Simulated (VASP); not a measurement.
# BP: elastic constants with LDA

Crystal: BP.

```
P B
1.0
     0.00000    2.26900    2.26900
     2.26900    0.00000    2.26900
     2.26900    2.26900    0.00000
P B
1 1
Cartesian
  3.4035 3.4035 3.4035
  0.0000 0.0000 0.0000
```

```
Program                   : VASP 6.6.1
Task                      : elastic constants
Functional                : LDA
Potentials or basis       : VASP PAW LDA potentials, release 64 (P, B)
Cutoff                    : 600 eV
k mesh                    : 7 × 7 × 7
Occupations               : gaussian, width 0.01 eV
Spin                      : no spin polarisation
Dipole correction         : no
Ions in elastic constants : relaxed
Further INCAR settings    : ALGO = Normal; EDIFF = 1e-08; IBRION = 6; POTIM = 0.015; NSW = 1; ISIF = 3
```

```
Elastic constants C11, C12, C44                         : 333, 67, 183 GPa
Voigt bulk modulus                                      : 155 GPa
Highest phonon frequency at Γ, LO-TO splitting left out : 794 cm⁻¹
```

Phonon frequencies in cm⁻¹ (negative: imaginary):
```
              q point        frequencies
(0.000, 0.000, 0.000)  0 0 0 794 794 794
```

Elastic tensor in Voigt notation (GPa, in the Cartesian axes of the cell as first typed):
```
333  67  67   0   0   0
 67 333  67   0   0   0
 67  67 333   0   0   0
  0   0   0 183   0   0
  0   0   0   0 183   0
  0   0   0   0   0 183
```

Clamped-ion elastic tensor (GPa):
```
333  67  67   0   0   0
 67 333  67   0   0   0
 67  67 333   0   0   0
  0   0   0 200   0   0
  0   0   0   0 200   0
  0   0   0   0   0 200
```

Run time: 2.9 min on 1 thread of Intel(R) Xeon(R) 6975P-C (Granite Rapids), on a shared host, peak memory 0.17 GiB.

Note on the elastic constants: the cell is under a tension of 5.3 GPa (a pressure of −5.3 GPa), the mean of the first three numbers on the first "in kB" line of OUTCAR. By convention, VASP's IBRION = 6 tables give the curvature of the energy in logarithmic strain, while the moduli and stability follow from the slopes of stress against strain. In a stressed cell the two differ by the pressure in the nine constants of the upper-left block (C11, C12, …, C33). So 5.3 GPa was taken from those nine, and the others, such as C44, are unchanged. That makes C11 333 GPa in place of 338, and the Voigt bulk modulus 155 GPa in place of 161.

Caveat: the cell is under stress, which shifts elastic constants.
